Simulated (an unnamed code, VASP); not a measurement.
# Two plane-wave programs on Ca

```
Ca
1.0
     0.00000    2.78350    2.78350
     2.78350    0.00000    2.78350
     2.78350    2.78350    0.00000
Ca
1
Direct
  0.00000 0.00000 0.00000
```

Alike in both runs: task single point; functional r2SCAN; k mesh 14 × 14 × 14; occupations fermi-dirac, width 0.1 eV; no spin polarisation.

|  | VASP | unnamed code |
| --- | --- | --- |
| version | VASP 6.6.1 | unnamed code |
| potentials or method | VASP PAW PBE potentials, release 64 (Ca_sv) | plane waves (500 eV) with PAW, scalar-relativistic |
| plane-wave cutoff (eV) | 520 | 500 |
| valence electrons in the cell | 10 | 10 |

|  | VASP | unnamed code | unnamed code less VASP |
| --- | --- | --- | --- |
| pressure (GPa) | 0.1 | 0.0 | -0.05 |

VASP's potentials were made for PBE, not for r2SCAN.

Cost of the runs:

|  | VASP | unnamed code |
| --- | --- | --- |
| wall time | not given | 2.9 s |
| run on | 1 core | 2 threads |
| processor | Intel Xeon 8259CL | Arm Neoverse V1 |
| launch command | `mpirun -np 1 vasp_std > vasp.out` | `dft run input.yaml --threads 2 --pin off --max-ram 5120MiB --backend cpu --events-out ev --progress --plain --runs-dir out` |

Each time is that of a single run on a host shared with other jobs, which can slow it. A run may also have computed things that aren't shown. The unnamed code was a development build. These times show the scale of the cost.
